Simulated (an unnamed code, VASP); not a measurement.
LaSc3S in VASP and in the unnamed code

```
CELL_PARAMETERS angstrom
4.63938 0.00000 0.00000
0.00000 4.63938 0.00000
0.00000 0.00000 4.63938
ATOMIC_POSITIONS crystal
La 0.50000 0.50000 0.50000
Sc 0.00000 0.50000 0.50000
Sc 0.50000 0.50000 0.00000
Sc 0.50000 0.00000 0.50000
S 0.00000 0.00000 0.00000
```

Change from the starting cell: species swapped into the Mn3CuN type (Pm-3m, No. 221).

Alike in both runs: task single point; functional PBE; k mesh 4 × 4 × 4; occupations gaussian, width 0.1 eV; no spin polarisation.

|  | VASP | unnamed code |
| --- | --- | --- |
| version | VASP 6.6.1 | unnamed code |
| potentials or method | VASP PAW PBE potentials, release 64 (La, Sc_sv, S) | scalar-relativistic, plane waves, PAW |
| plane-wave cutoff (eV) | 520 | 420 |
| valence electrons in the cell | 50 | 50 |

|  | VASP | unnamed code | unnamed code less VASP |
| --- | --- | --- | --- |
| gap on the k mesh at the Fermi level (eV) | none | none | - |
| pressure (GPa) | 24.6 | 24.0 | -0.66 |

A gap of «none» marks a metal or a gap that the smearing closes.

Neither program's run includes spin-orbit coupling.

Time and hardware:

- unnamed code: 2 s of wall time on 1 thread of an Arm Neoverse V2, started by `dft run input.yaml --threads 1 --pin off --max-ram 2048MiB --backend cpu --events-out ev --progress --plain --runs-dir out`.

Each run was timed once on a host shared with other jobs, which can slow it. A time includes anything else that the run computed. The unnamed code was a development build. These times show the scale of the cost.
